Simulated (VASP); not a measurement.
A run of VASP 6.6.1 is set up as follows.

INCAR

```
  PREC = Accurate
  ENCUT = 520
  EDIFF = 1E-6
  ISMEAR = -1
  SIGMA = 0.05
  LREAL = False
  LASPH = True
  NELM = 100
  ALGO = Normal
  ISIF = 2
  LWAVE = False
  LCHARG = True
  GGA = PE
  LELF = True
  LVHAR = True
  NBANDS = 21
```

The input KPOINTS:

```
Automatic mesh
0
Gamma
  11 11 11
```

File POSCAR:

```
Mo
1.0
    0.0000000000      2.8201862786      2.8201862786
    2.8201862786      0.0000000000      2.8201862786
    2.8201862786      2.8201862786      0.0000000000
Mo
2
Direct
    0.0000000000      0.0000000000      0.0000000000
    0.2500000000      0.2500000000      0.2500000000
```

Potentials or basis: VASP PAW PBE potentials, release 64 (Mo_sv).

Command:

```console
$ cat potpaw_PBE.64/Mo_sv/POTCAR > POTCAR
$ mpirun -np 1 vasp_std > vasp.out
```

Task: Predict the pressure.

Result: 3.2 GPa.

Task: What does it give for the band gap on the k mesh?

Result: Zero (band 14 reaches 7.40 eV, above the bottom of band 15 at 6.95 eV).

Time and hardware: the PBE single point behind this (2 atoms in its input) took 40 s (wall time) on one MPI rank of Intel Xeon Platinum 8259CL (Skylake/Cascade Lake). The host was shared, so the time is rough.
